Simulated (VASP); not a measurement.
Crystal: Na.

```
Na
1.0
     5.39000    0.00000    0.00000
     0.00000    5.39000    0.00000
     0.00000    0.00000    5.39000
Na
4
Direct
  0.00000 0.00000 0.00000
  0.00000 0.50000 0.50000
  0.50000 0.00000 0.50000
  0.50000 0.50000 0.00000
```

This isn't the form of Na at room conditions, which is bcc.

```yaml
Program: VASP 6.6.1
Task: relaxation of cell and atoms
Functional: PBEsol
Potentials_or_basis: VASP PAW PBE potentials, release 64 (Na_pv)
Cutoff: 600 eV
k_mesh: 5 × 5 × 5
Occupations: methfessel-paxton, width 0.05 eV
Spin: no spin polarisation
```

At the start: pressure -0.5 GPa; volume 39.15 Å³/atom.

Q: How do energy, volume and symmetry change on relaxing?

A: Over 4 steps the energy falls by 5.5 meV/atom and the volume is 36.00 Å³/atom (-8.0 %); space group Fm-3m (No. 225, to 0.1 Å) before and after.

Step by step:
```csv
step,energy change (eV),largest force (eV/Å),pressure (GPa),volume (Å³)
1,0.0000,0.0000,-0.54,156.59
2,-0.0090,0.0000,-0.43,153.62
3,-0.0214,0.0000,-0.11,146.36
4,-0.0220,0.0000,0.02,144.00
```

Final structure:
```
Na
1.0
     5.24146    0.00000    0.00000
     0.00000    5.24146    0.00000
     0.00000    0.00000    5.24146
Na
4
Direct
  0.00000 0.00000 0.00000
  0.00000 0.50000 0.50000
  0.50000 0.00000 0.50000
  0.50000 0.50000 0.00000
```

Caveat: the PAW data sets were made with another functional, which shifts forces and pressure a little.

Run time: the PBEsol cell relaxation behind this (4 atoms in its input) took 33 s of wall time on one MPI rank of Intel Xeon 6975P-C (Granite Rapids). Command: `mpirun -np 1 vasp_std > vasp.out`. The host was shared with other jobs, which can slow a run.
